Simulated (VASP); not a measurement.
Write the native input for VASP 6.6.1 that does the following.

| Quantity | Value |
| --- | --- |
| Task | single point |
| Functional | LDA |
| Potentials or basis | VASP PAW LDA potentials, release 64 (Ga_d, Sb) |
| Cutoff | 500 eV |
| k mesh | 12 × 12 × 12 |
| Occupations | gaussian, width 0.1 eV |
| Spin | no spin polarisation |
| Dipole correction | no |
| Further INCAR settings | ALGO = Normal; EDIFF = 1e-06; NBANDS = 16 |

The structure of GaSb lies in POSCAR:

```
GaSb
1.0
    0.0000000000      2.9627521469      2.9627521469
    2.9627521469      0.0000000000      2.9627521469
    2.9627521469      2.9627521469      0.0000000000
Ga Sb
1 1
Direct
    0.0000000000      0.0000000000      0.0000000000
    0.2500000000      0.2500000000      0.2500000000
```

These files were run (other wordings do the same):

INCAR

```
  PREC = Accurate
  ENCUT = 500
  EDIFF = 1E-6
  ISMEAR = 0
  SIGMA = 0.1
  LREAL = False
  LASPH = True
  NELM = 120
  ALGO = Normal
  ISIF = 2
  LWAVE = False
  LCHARG = False
  NBANDS = 16
  GGA_COMPAT = False
```

KPOINTS

```
Automatic mesh
0
Gamma
  12 12 12
```

Potentials or basis: VASP PAW LDA potentials, release 64 (Ga_d, Sb).

Command:

```console
$ cat potpaw_LDA.64/Ga_d/POTCAR potpaw_LDA.64/Sb/POTCAR > POTCAR
$ mpirun -np 1 vasp_std > vasp.out
```

It gave:

- Pressure: 4.3 GPa
- Band gap on the k mesh: 0.51 eV (least direct gap 0.58 eV)

Caveat: the cell stands under pressure; semilocal functionals underestimate gaps, and a narrow one can read as zero; spin-orbit coupling is left out, which moves the levels of the heavy elements.

It took 38 s on 1 thread of Intel Xeon 8481C (shared host), peak memory 0.19 GiB.
